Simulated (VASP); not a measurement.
# Li3ZrN2: single point with PBE

Li3ZrN2:

```
Li Zr N
1.0
     3.09030    0.00000    0.00000
     0.00000    3.09030    0.00000
     0.00000    0.00000    8.61954
Li Zr N
3 1 2
Direct
  0.50000 0.50000 0.21828
  0.50000 0.50000 0.78172
  0.00000 0.00000 0.00000
  0.00000 0.00000 0.50000
  0.50000 0.50000 0.50000
  0.50000 0.50000 0.00000
```

The cell was generated, and may not be a known phase.

- Program: VASP 6.6.1
- Task: single point
- Functional: PBE
- Potentials or basis: VASP PAW PBE potentials, release 64 (Li_sv, Zr_sv, N)
- Cutoff: 750 eV
- k mesh: 4 × 4 × 2
- Occupations: gaussian, width 0.15 eV
- Spin: no spin polarisation

```yaml
Pressure: 0.3 GPa
Largest_force: 0.040 eV/Å
Band_gap_on_the_k_mesh: zero (an odd number of electrons rules out a gap without spin polarisation)
```

Forces in eV/Å, atoms in the order of the input:
```
Li   0.000  0.000  0.040
Li   0.000  0.000 -0.040
Li   0.000  0.000  0.000
Zr   0.000  0.000  0.000
N    0.000  0.000  0.000
N    0.000  0.000  0.000
```

Stress tensor (GPa, compression positive):
```
0.07 0.00 0.00
0.00 0.07 0.00
0.00 0.00 0.64
```

Levels at points of the mesh, in eV from the Fermi level:
```tsv
k point	band 12	band 13	band 14	band 15	band 16	band 17	band 18	band 19
(0.00, 0.00, 0.00)	-2.15	-2.08	-2.08	-1.98	0.07	0.07	1.97	2.49
(0.50, 0.00, 0.00)	-5.07	-2.73	-1.24	-0.14	0.47	0.61	3.12	3.33
(0.50, 0.50, 0.00)	-3.00	-2.45	-2.45	-0.77	-0.77	-0.57	1.42	4.80
(0.00, 0.00, 0.50)	-2.08	-2.08	-1.98	-1.29	0.07	0.07	1.00	2.50
(0.50, 0.00, 0.50)	-5.07	-2.68	-1.24	-0.75	0.61	1.57	3.12	3.27
(0.50, 0.50, 0.50)	-2.98	-2.51	-2.51	-0.67	-0.67	-0.58	1.40	3.97
```

Run time: 40 s on 1 thread of Intel(R) Xeon(R) Processor (Emerald Rapids), with other jobs on the host, peak memory 0.26 GiB.

Caveat: the k points lie up to 0.51 Å⁻¹ apart, too coarse for converged energies and pressures of a metal.
